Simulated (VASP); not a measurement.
A run of VASP 6.6.1 is set up as follows.

INCAR

```
SYSTEM = Zr2N
ALGO = Normal
EDIFF = 1E-7
ENCUT = 520
GGA = PS
ISIF = 2
ISMEAR = 0
LASPH = .True.
LCHARG = .True.
LELF = .True.
LREAL = .False.
LVHAR = .True.
LWAVE = .False.
NBANDS = 38
NELM = 100
PREC = Accurate
SIGMA = 0.15
```

Contents of KPOINTS:

```
k-points
0
Gamma
  10 10 14
  0 0 0
```

The input POSCAR:

```
Zr2N
1.0
    4.9404449362      0.0000000000      0.0000000000
    0.0000000000      4.9404449362      0.0000000000
    0.0000000000      0.0000000000      3.2726229990
Zr N
4 2
Direct
    0.2962523213      0.2962523213      0.0000000000
    0.7037476787      0.7037476787      0.0000000000
    0.7962523213      0.2037476787      0.5000000000
    0.2037476787      0.7962523213      0.5000000000
    0.0000000000      0.0000000000      0.0000000000
    0.5000000000      0.5000000000      0.5000000000
```

Potentials or basis: VASP PAW PBE potentials, release 64 (Zr_sv, N).

Run with:

```sh
$ cat potpaw_PBE.64/Zr_sv/POTCAR potpaw_PBE.64/N/POTCAR > POTCAR
$ mpirun -np 1 vasp_std > vasp.out
```

Predict the largest force.

0.181 eV/Å.

Predict the pressure.

43.7 GPa.

Estimate the band gap on the k mesh.

zero (bands 29 and 30 overlap by 2.25 eV).

Forces on the atoms (eV/Å):
```
Zr  -0.128 -0.128  0.000
Zr   0.128  0.128  0.000
Zr  -0.128  0.128  0.000
Zr   0.128 -0.128  0.000
N    0.000  0.000  0.000
N    0.000  0.000  0.000
```

Caveat: the cell differs from its parent crystal (strain -0.080 along x and y, +0.000 along z); the stress differs along the axes, from 29 to 51 GPa; the PAW data sets were made with another functional, which shifts forces and pressure a little.

The PBEsol single point behind this (6 atoms in its input) took 4.9 min of wall time on one MPI rank of AMD EPYC 9R45 (Zen 5). The host was shared with other jobs.
